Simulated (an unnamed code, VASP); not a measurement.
## Al3Pd: VASP beside the unnamed code

```
CELL_PARAMETERS angstrom
2.62949 -3.26373 0.00000
2.62949 3.26373 0.00000
0.00000 0.00000 7.69655
ATOMIC_POSITIONS crystal
Al 0.03893 0.44812 0.75830
Al 0.96107 0.55188 0.25830
Al 0.55188 0.96107 0.75830
Al 0.44812 0.03893 0.25830
Al 0.50608 0.49392 0.00830
Al 0.49392 0.50608 0.50830
Pd 0.08365 0.91635 0.97526
Pd 0.91635 0.08365 0.47526
```

Change from the starting cell: the structure that the rattled cell fell into.

Alike in both runs: functional PBE; k mesh 4 × 4 × 2; occupations gaussian, width 0.1 eV; no spin polarisation.

The unnamed code relaxed the structure, and its values are those at the end. VASP's run is a single point on that final structure, the one shown.

```csv
,VASP,unnamed code
version,VASP 6.6.1,unnamed code
potentials or method,"VASP PAW PBE potentials, release 64 (Al, Pd)","scalar-relativistic, plane waves, PAW"
plane-wave cutoff (eV),520,420
valence electrons in the cell,38,54
```

The unnamed code gave:

| Property | Result |
| --- | --- |
| gap on the k mesh at the Fermi level (eV) | none |
| pressure (GPa) | 0.0 |
| rms of the force components (eV/Å) | 0.019 |

Question: What did VASP give for the same quantities?

Answer: gap on the k mesh at the Fermi level (eV): none; pressure (GPa): 0.1; rms of the force components (eV/Å): 0.019.

A gap of «none» marks a metal or a gap that the smearing closes. With one functional, cell and mesh, what is left measures potentials, basis and numerics. VASP's potentials hold 38 valence electrons a cell and the unnamed code's 54, so a difference there can come from the potentials and not from the codes.

The k mesh is coarse, so the values compare programs but aren't converged.

How long it took:

|  | VASP | unnamed code |
| --- | --- | --- |
| wall time | not given | 30 s |
| run on | 1 core | 1 thread |
| processor | Intel Xeon 6975P-C (Granite Rapids) | Arm Neoverse V2 |
| launch command | `mpirun -np 1 vasp_std > vasp.out` | `dft run input.yaml --threads 1 --pin off --max-ram 2560MiB --backend cpu --events-out ev --progress --plain --runs-dir out` |

Each time is that of a single run on a shared host, so it is rough. The unnamed code's time covers its whole relaxation, of 6 steps. The unnamed code was a development build.
